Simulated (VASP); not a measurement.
Write the native input for VASP 6.6.1 that does the following.

```yaml
Task: single point
Functional: r2SCAN
Potentials_or_basis: VASP PAW PBE potentials, release 64 (Mn_pv)
Cutoff: 520 eV
k_mesh: 16 × 16 × 16
Occupations: fermi-dirac, width 0.1 eV
Spin: no spin polarisation
Dipole_correction: no
Further_INCAR_settings: ALGO = Normal; EDIFF = 1e-07; NBANDS = 12
```

Mn:

```
CELL_PARAMETERS angstrom
2.19765 0.00000 0.00000
0.00000 2.19765 0.00000
0.00000 0.00000 2.19765
ATOMIC_POSITIONS crystal
Mn 0.00000 0.00000 0.00000
```

This cell differs from its parent crystal: volume scaled by 0.92.

These files were run (other wordings do the same):

POSCAR

```
Mn
1.0
    2.1976542022      0.0000000000      0.0000000000
    0.0000000000      2.1976542022      0.0000000000
    0.0000000000      0.0000000000      2.1976542022
Mn
1
Direct
    0.0000000000      0.0000000000      0.0000000000
```

INCAR.step1

```
SYSTEM = Mn
ALGO     = Normal         ! electronic algorithm
EDIFF    = 1E-4           ! SCF threshold, eV
ENCUT    = 520            ! plane-wave cutoff, eV
GGA      = PE             ! functional
ISMEAR   = -1             ! smearing method
LASPH    = .TRUE.         ! aspherical terms in the spheres
LCHARG   = .FALSE.        ! write CHGCAR
LREAL    = .FALSE.        ! projectors in reciprocal space
LWAVE    = .TRUE.         ! write WAVECAR
NBANDS   = 12             ! bands
NELM     = 80             ! most SCF steps
PREC     = Accurate       ! precision mode
SIGMA    = 0.1            ! smearing width, eV
```

INCAR.step2

```
SYSTEM = Mn
ALGO     = Normal         ! electronic algorithm
EDIFF    = 1E-7           ! SCF threshold, eV
ENCUT    = 520            ! plane-wave cutoff, eV
ISIF     = 2              ! what is computed and relaxed
ISMEAR   = -1             ! smearing method
ISTART   = 1            
LASPH    = .TRUE.         ! aspherical terms in the spheres
LCHARG   = .FALSE.        ! write CHGCAR
LMIXTAU  = .TRUE.       
LREAL    = .FALSE.        ! projectors in reciprocal space
LWAVE    = .FALSE.        ! write WAVECAR
METAGGA  = R2SCAN         ! meta-GGA
NBANDS   = 12             ! bands
NELM     = 80             ! most SCF steps
PREC     = Accurate       ! precision mode
SIGMA    = 0.1            ! smearing width, eV
```

KPOINTS

```
k-points
0
G
  16 16 16
  0 0 0
```

Potentials or basis: VASP PAW PBE potentials, release 64 (Mn_pv).

Launch:

```bash
$ cat potpaw_PBE.64/Mn_pv/POTCAR > POTCAR
$ cp INCAR.step1 INCAR
$ mpirun -np 1 vasp_std > vasp.out
$ cp INCAR.step2 INCAR
$ mpirun -np 1 vasp_std > vasp.out
```

Results of the run:

| Property | Result |
| --- | --- |
| Pressure | 24.2 GPa |

Caveat: the PAW data sets were made with another functional, which shifts forces and pressure a little; the run has no spin polarisation.

Run time: 28 s on 1 thread of Intel(R) Xeon(R) Platinum 8259CL CPU @ 2.50GHz (Skylake/Cascade Lake), with other jobs on the host, peak memory 0.13 GiB.
